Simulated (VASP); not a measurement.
A run of VASP 6.6.1:

Contents of INCAR:

```
  ALGO = Fast
  EDIFF = 1E-6
  ENCUT = 520
  GGA = PS
  GGA_COMPAT = False
  ISIF = 2
  ISMEAR = 0
  LASPH = True
  LCHARG = False
  LORBIT = 11
  LORBMOM = True
  LREAL = False
  LSORBIT = True
  LWAVE = False
  MAGMOM = 0 0 0 0 0 0
  NBANDS = 42
  NELM = 150
  PREC = Accurate
  SIGMA = 0.05
```

The input KPOINTS:

```
k-points
0
Gamma
  8 8 8
```

Contents of POSCAR:

```
Bi
1.0
    2.2759373604      1.3140130477      3.9441321989
   -2.2759373604      1.3140130477      3.9441321989
    0.0000000000     -2.6280260953      3.9441321989
Bi
2
Direct
    0.2351433769      0.2351433769      0.2351433769
    0.7648566231      0.7648566231      0.7648566231
```

Potentials or basis: VASP PAW PBE potentials, release 64 (Bi_d).

Command:

```console
$ cat potpaw_PBE.64/Bi_d/POTCAR > POTCAR
$ mpirun -np 1 vasp_ncl > vasp.out
```

Hardware: 1 thread of Intel(R) Xeon(R) Platinum 8375C CPU @ 2.90GHz (Ice Lake), with other jobs on the host.

Question: Estimate the wall time of this run.

Answer: It took 10 min on 1 thread of Intel(R) Xeon(R) Platinum 8375C CPU @ 2.90GHz (Ice Lake) (shared host), peak memory 0.52 GiB. Counts: scf iterations 13, k points 65.
